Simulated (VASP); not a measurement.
# Nd3Si2I (I4/mmm) in VASP: further runs

Runs on Nd3Si2I. Level: PBE. Tasks: relaxation of cell and atoms, single point.

Everything below comes from runs of VASP 6.6.1. Logs are shortened: lines on timing, memory, paths and dates and some standing lists are left out, and cuts for length are marked.

## Step 1: The cell of the first run

The structure is tetragonal, space group I4/mmm (No. 139). Conventional cell: a = 6.586 Å, b = 6.586 Å, c = 8.553 Å, α = 90.00°, β = 90.00°, γ = 90.00°. Within 4.3 Å of Nd (site symmetry mmm) lie 4 Nd at 3.29 to 4.28 Å and 2 I at 3.29 Å and 8 Si at 3.89 to 3.96 Å. Within 2.9 Å of Nd (site symmetry 4/mmm) lie 2 Si at 2.21 Å. Within 2.7 Å of Si (site symmetry 4mm) lie 1 I at 2.07 Å and 1 Nd at 2.21 Å. I (site symmetry 4/mmm) has 2 Si at 2.07 Å within 2.7 Å.

The cell was generated, and may not be a known phase.

## Step 2: Relaxation of cell and atoms, PBE

File INCAR:

```
ALGO = Normal
EDIFF = 1E-7
EDIFFG = -0.08
ENCUT = 500
GGA = PE
GGA_COMPAT = F
IBRION = 2
ISIF = 3
ISMEAR = 0
LASPH = T
LCHARG = F
LMAXMIX = 6
LREAL = F
LWAVE = F
NELM = 200
NELMIN = 4
NSW = 36
PREC = Accurate
SIGMA = 0.15
```

File KPOINTS:

```
k-points
0
Gamma
  3 3 3
```

File POSCAR:

```
Nd3Si2I
1.0
   -3.2929226300      3.2929226300      4.2766646400
    3.2929226300     -3.2929226300      4.2766646400
    3.2929226300      3.2929226300     -4.2766646400
Nd Si I
3 2 1
Direct
    0.5000000000      0.0000000000      0.5000000000
    0.0000000000      0.5000000000      0.5000000000
    0.0000000000      0.0000000000      0.0000000000
    0.7421081100      0.7421081100      0.0000000000
    0.2578918900      0.2578918900      0.0000000000
    0.5000000000      0.5000000000      0.0000000000
```

Potentials or basis: VASP PAW PBE potentials, release 64 (Nd_3, Si, I), 4f in core.

The run is started by

```console
cat potpaw_PBE.64/Nd_3/POTCAR potpaw_PBE.64/Si/POTCAR potpaw_PBE.64/I/POTCAR > POTCAR
mpirun -np 1 vasp_std > vasp.out
```

OUTCAR:

```text
EDIFF = 1E-7
   EDIFFG = -0.08
   ENCUT = 500
   GGA = PE
   IBRION = 2
   ISIF = 3
   ISMEAR = 0
   LASPH = T
   LREAL = F
   NELM = 200
   NELMIN = 4
   NSW = 36
   PREC = Accurate

 ion  position               nearest neighbor table
   1  0.500  0.000  0.500-   3 3.29   6 3.29   6 3.29   3 3.29
   2  0.000  0.500  0.500-   3 3.29   6 3.29   3 3.29   6 3.29
   3  0.000  0.000  0.000-   4 2.21   5 2.21   1 3.29   2 3.29   2 3.29   1 3.29
   4  0.742  0.742  0.000-   6 2.07   3 2.21
   5  0.258  0.258  0.000-   6 2.07   3 2.21
   6  0.500  0.500  0.000-   4 2.07   5 2.07   1 3.29   2 3.29   1 3.29   2 3.29

  LATTYP: Found a body centered tetragonal cell.
 ALAT       =     6.5858452600
 C/A-ratio  =     1.2987443437

  Lattice vectors:

 A1 = (  -3.2929226300,   3.2929226300,   4.2766646400)
 A2 = (   3.2929226300,  -3.2929226300,   4.2766646400)
 A3 = (   3.2929226300,   3.2929226300,  -4.2766646400)

Analysis of symmetry for initial positions (statically):
=====================================================================
 Subroutine PRICEL returns:
 Original cell was already a primitive cell.

 Routine SETGRP: Setting up the symmetry group for a
 body centered tetragonal supercell.

 Subroutine GETGRP returns: Found 16 space group operations
 (whereof 16 operations were pure point group operations)
 out of a pool of 16 trial point group operations.

The static configuration has the point symmetry D_4h.

Analysis of symmetry for dynamics (positions and initial velocities):
=====================================================================
 Subroutine PRICEL returns:
 Original cell was already a primitive cell.

 Routine SETGRP: Setting up the symmetry group for a
 body centered tetragonal supercell.

 Subroutine GETGRP returns: Found 16 space group operations
 (whereof 16 operations were pure point group operations)
 out of a pool of 16 trial point group operations.

The dynamic configuration has the point symmetry D_4h.

 Subroutine INISYM returns: Found 16 space group operations
 (whereof 16 operations are pure point group operations),
 and found     1 'primitive' translations

----------------------------------------------------------------------------------------

                                     Primitive cell

  volume of cell :     185.4933

  direct lattice vectors                    reciprocal lattice vectors
    -3.292922630  3.292922630  4.276664640     0.000000000  0.151840798  0.116913539
     3.292922630 -3.292922630  4.276664640     0.151840798  0.000000000  0.116913539
     3.292922630  3.292922630 -4.276664640     0.151840798  0.151840798  0.000000000

  length of vectors
     6.322700320  6.322700320  6.322700320     0.191636123  0.191636123  0.214735316

  position of ions in fractional coordinates (direct lattice)
     0.500000000  0.000000000  0.500000000
     0.000000000  0.500000000  0.500000000
     0.000000000  0.000000000  0.000000000
     0.742108110  0.742108110  0.000000000
     0.257891890  0.257891890  0.000000000
     0.500000000  0.500000000  0.000000000

  ion indices of the primitive-cell ions
   primitive index   ion index
                 1           1
                 2           2
                 3           3
                 4           4
                 5           5
                 6           6

----------------------------------------------------------------------------------------

 KPOINTS: k-points

Automatic generation of k-mesh.
 Grid dimensions read from file:
 generate k-points for:    3    3    3

 Generating k-lattice:

  Cartesian coordinates                     Fractional coordinates (reciprocal lattice)
     0.000000000  0.050613599  0.038971180     0.333333333  0.000000000  0.000000000
     0.050613599  0.000000000  0.038971180     0.000000000  0.333333333  0.000000000
     0.050613599  0.050613599  0.000000000     0.000000000  0.000000000  0.333333333

  Length of vectors
     0.063878708  0.063878708  0.071578439

  Shift w.r.t. Gamma in fractional coordinates (k-lattice)
     0.000000000  0.000000000  0.000000000

 Subroutine IBZKPT returns following result:
 ===========================================

 Found      6 irreducible k-points:

 Following reciprocal coordinates:
            Coordinates               Weight
  0.000000  0.000000  0.000000      1.000000
  0.333333  0.000000  0.000000      8.000000
  0.333333  0.333333  0.000000      8.000000
 -0.333333  0.333333  0.000000      4.000000
 -0.333333  0.333333  0.333333      4.000000
 -0.333333 -0.333333  0.333333      2.000000
   k-points           NKPTS =      6   k-points in BZ     NKDIM =      6   number of bands    NBANDS=     28
   number of dos      NEDOS =    301   number of ions     NIONS =      6
   total plane-waves  NPLWV = 110592
   dimension x,y,z NGX =    48 NGY =   48 NGZ =   48
   dimension x,y,z NGXF=    96 NGYF=   96 NGZF=   96
   ions per type =               3   2   1
   NGX,Y,Z   is equivalent  to a cutoff of  12.62, 12.62, 12.62 a.u.
   NGXF,Y,Z  is equivalent  to a cutoff of  25.24, 25.24, 25.24 a.u.
 SYSTEM =  unknown system
   PREC   = accura    normal or accurate (medium, high low for compatibility)
   ISTART =      0    job   : 0-new  1-cont  2-samecut
   ICHARG =      2    charge: 1-file 2-atom 10-const
   ISPIN  =      1    spin polarized calculation?
   LNONCOLLINEAR =      F non collinear calculations
   LSORBIT =      F    spin-orbit coupling
   LASPH  =      T    aspherical Exc in radial PAW
   ENCUT  =  500.0 eV  36.75 Ry    6.06 a.u.  11.53 11.53 11.53*2*pi/ulx,y,z
   NELM   =    200;   NELMIN=  4; NELMDL= -5     # of ELM steps
   EDIFF  = 0.1E-06   stopping-criterion for ELM
   LREAL  =      F    real-space projection
   EDIFFG = -.8E-01   stopping-criterion for IOM
   NSW    =     36    number of steps for IOM
   IBRION =      2    ionic relax: 0-MD 1-quasi-New 2-CG
   NFREE  =      1    steps in history (QN), initial steepest desc. (CG)
   ISIF   =      3    stress and relaxation
   ISYM   =      2    0-nonsym 1-usesym 2-fastsym
   POTIM  = 0.5000    time-step for ionic-motion
   TEBEG  =    0.0;   TEEND  =   0.0 temperature during run
   PSTRESS=    0.0 pullay stress
   NELECT =      48.0000    total number of electrons
   NUPDOWN=      -1.0000    fix difference up-down
   EMIN   =  10.00;   EMAX   =-10.00  energy-range for DOS
   EFERMI =   0.00;   METHOD = LEGACY
   ISMEAR =     0;   SIGMA  =   0.15  broadening in eV -4-tet -1-fermi 0-gaus
   EFERMI_NEDOS =   21; number of points for ismear=-14 and -15
   IALGO  =     38    algorithm
   IMIX   =      4    mixing-type and parameters
     AMIX     =   0.40;   BMIX     =  1.00
     AMIX_MAG =   1.60;   BMIX_MAG =  1.00
  volume/ion in A,a.u.               =      30.92       208.63
  Fermi-wavevector in a.u.,A,eV,Ry     =   1.043228  1.971415 14.807551  1.088324
  Thomas-Fermi vector in A             =   2.177928
   LORBIT       =      0    0 simple, 1 ext, 2 COOP (PROOUT), +10 PAW based schemes
   GGA     = PE    functional components
   LHFCALC =     F    Hartree Fock is set to
   AEXX    =    0.0000 exact exchange contribution
   IVDW    =     0    specifies the selected vdW correction
   LEPSILON=     F    determine dielectric tensor
   LRPA    =     F    only Hartree local field effects (RPA)
 conjugate gradient relaxation of ions
 non-spin polarized calculation
 Gauss-broadening in eV      SIGMA  =   0.15
  energy-cutoff  :      500.00
  volume of cell :      185.49
 maximum number of plane-waves:      4722
 NGX is ok and might be reduce to    48
   NGX = 23   NGY = 23   NGZ = 23

--------------------------------------- Ionic step        1  -------------------------------------------

 number of electron      48.0000002 magnetization

 Free energy of the ion-electron system (eV)
  ---------------------------------------------------
  ext. energy  EPLUGINS =         0.00000000
  ---------------------------------------------------
  free energy    TOTEN  =       -14.77609282 eV

  energy without entropy =      -14.71970166  energy(sigma->0) =      -14.74789724

 E-fermi :   4.6792     XC(G=0):  -9.2442

 val. band max:        4.5439445570   @ k =  -0.3333   0.3333   0.0000
 cond. band min:       4.6942943436   @ k =  -0.3333   0.3333   0.0000
 fundamental gap:      0.1503497867
 Fermi energy:         4.6792090301

 k-point     1 :       0.0000    0.0000    0.0000
  band No.  band energies     occupation
      1     -34.4488      2.00000
      2     -34.4361      2.00000
      3     -32.4744      2.00000
      4     -15.6796      2.00000
      5     -15.6796      2.00000
      6     -15.5978      2.00000
[... 20 lines left out ...]
     27       5.6291      0.00000
     28       5.6328      0.00000
[... 335 lines left out ...]
 POSITION                                       TOTAL-FORCE (eV/Angst)
 -----------------------------------------------------------------------------------
      0.00000      3.18551      0.00000         0.000000      0.000000      0.000000
      3.18551      0.00000      0.00000         0.000000      0.000000      0.000000
      0.00000      0.00000      0.00000         0.000000      0.000000      0.000000
      0.00000      0.00000      8.22050        -0.000000     -0.000000     -0.016325
      0.00000      0.00000      2.64002         0.000000      0.000000      0.016325
      0.00000      0.00000      5.43026         0.000000      0.000000      0.000000
 -----------------------------------------------------------------------------------
    total drift:                               -0.000000     -0.000000      0.000000

  FREE ENERGIE OF THE ION-ELECTRON SYSTEM (eV)
  ---------------------------------------------------
  free  energy   TOTEN  =       -21.6775078292 eV

  energy  without entropy=      -21.6022766997  energy(sigma->0) =      -21.63989226

--------------------------------------- Ionic step        6  -------------------------------------------

 number of electron      48.0000000 magnetization

 Free energy of the ion-electron system (eV)
  ---------------------------------------------------
  ext. energy  EPLUGINS =         0.00000000
  ---------------------------------------------------
  free energy    TOTEN  =       -21.70482659 eV

  energy without entropy =      -21.62798163  energy(sigma->0) =      -21.66640411

 E-fermi :   3.3595     XC(G=0):  -8.7194

 val. band max:        3.3087382954   @ k =  -0.3333   0.3333   0.3333
 cond. band min:       3.4215036053   @ k =  -0.3333   0.3333   0.3333
 fundamental gap:      0.1127653099
 Fermi energy:         3.3595126277

 k-point     1 :       0.0000    0.0000    0.0000
  band No.  band energies     occupation
      1     -35.5056      2.00000
      2     -35.4830      2.00000
      3     -33.7797      2.00000
      4     -17.0633      2.00000
      5     -17.0633      2.00000
      6     -16.6690      2.00000
[... 20 lines left out ...]
     27       4.4640      0.00000
     28       4.4640      0.00000
[... 166 lines left out ...]
 VOLUME and BASIS-vectors are now :
 -----------------------------------------------------------------------------
  energy-cutoff  :      500.00
  volume of cell :      212.91
      direct lattice vectors                 reciprocal lattice vectors
    -3.130930349  3.130930349  5.429883973     0.000000000  0.159696941  0.092082999
     3.130930349 -3.130930349  5.429883973     0.159696941  0.000000000  0.092082999
     3.130930349  3.130930349 -5.429883973     0.159696941  0.159696941  0.000000000

 POSITION                                       TOTAL-FORCE (eV/Angst)
 -----------------------------------------------------------------------------------
      0.00000      3.13093      0.00000        -0.000000     -0.000000     -0.000000
      3.13093      0.00000      0.00000        -0.000000     -0.000000     -0.000000
      0.00000      0.00000      0.00000        -0.000000     -0.000000     -0.000000
      0.00000      0.00000      8.21833         0.000000      0.000000     -0.002542
      0.00000      0.00000      2.64144         0.000000      0.000000      0.002542
      0.00000      0.00000      5.42988        -0.000000     -0.000000     -0.000000
 -----------------------------------------------------------------------------------
    total drift:                               -0.000000     -0.000000      0.000000

  FREE ENERGIE OF THE ION-ELECTRON SYSTEM (eV)
  ---------------------------------------------------
  free  energy   TOTEN  =       -21.7048265907 eV

  energy  without entropy=      -21.6279816318  energy(sigma->0) =      -21.66640411

 reached required accuracy - stopping structural energy minimisation
```

Wall time 3.4 min (1 thread of AMD EPYC 9R45 (Zen 5), shared host); peak memory 0.33 GiB.

What came out:

```
Free energy                           : -21.7048 eV
Relaxed volume                        : 35.49 Å³/atom
Relaxed cell                          : a = 7.006 Å, b = 7.006 Å, c = 7.006 Å, α = 126.91°, β = 126.91°, γ = 78.39°
Space group after relaxing (to 0.1 Å) : I4/mmm (No. 139)
Energy gained by relaxing             : 1154.8 meV/atom
Ionic steps                           : 6
Pressure after relaxing               : 0.0 GPa
Band gap on the k mesh                : zero (bands 24 and 25 overlap by 0.55 eV)
```

Forces on the atoms (eV/Å):
```
Nd   0.000  0.000  0.000
Nd   0.000  0.000  0.000
Nd   0.000  0.000  0.000
Si   0.000  0.000 -0.003
Si   0.000  0.000  0.003
I    0.000  0.000  0.000
```

The path:
| step | energy change (eV) | largest force (eV/Å) | pressure (GPa) | volume (Å³) |
| --- | --- | --- | --- | --- |
| 1 | 0.0000 | 4.0316 | 18.95 | 185.49 |
| 2 | -5.4434 | 1.1115 | -3.30 | 278.03 |
| 3 | -6.8141 | 0.0257 | -1.43 | 230.56 |
| 4 | -6.8141 | 0.0515 | -1.35 | 229.68 |
| 5 | -6.9014 | 0.0163 | -0.64 | 220.41 |
| 6 | -6.9287 | 0.0025 | -0.01 | 212.91 |

Final structure:
```cif
data_structure
_symmetry_space_group_name_H-M 'P 1'
_symmetry_Int_Tables_number 1
_cell_length_a 7.0064
_cell_length_b 7.0064
_cell_length_c 7.0064
_cell_angle_alpha 126.914
_cell_angle_beta 126.914
_cell_angle_gamma 78.391
_cell_volume 212.91
loop_
_atom_site_label
_atom_site_type_symbol
_atom_site_fract_x
_atom_site_fract_y
_atom_site_fract_z
_atom_site_occupancy
Nd1 Nd 0.50000 0.00000 0.50000 1
Nd2 Nd 0.00000 0.50000 0.50000 1
Nd3 Nd 0.00000 0.00000 0.00000 1
Si1 Si 0.75677 0.75677 0.00000 1
Si2 Si 0.24323 0.24323 0.00000 1
I1 I 0.50000 0.50000 0.00000 1
```

Caveat: the k points lie up to 0.39 Å⁻¹ apart in the final cell, too coarse for converged energies and pressures of a metal; spin-orbit coupling is left out, which moves the levels of the heavy elements; the 4f electrons are frozen in the core, so they carry no moment and show no levels; the run has no spin polarisation. Spin polarisation is off, so any magnetic state and its effect on volume and gap are missing.

(Continued in part 2 of 3.)

The gap in the log of VASP goes by the Fermi energy; the results here count the filled bands.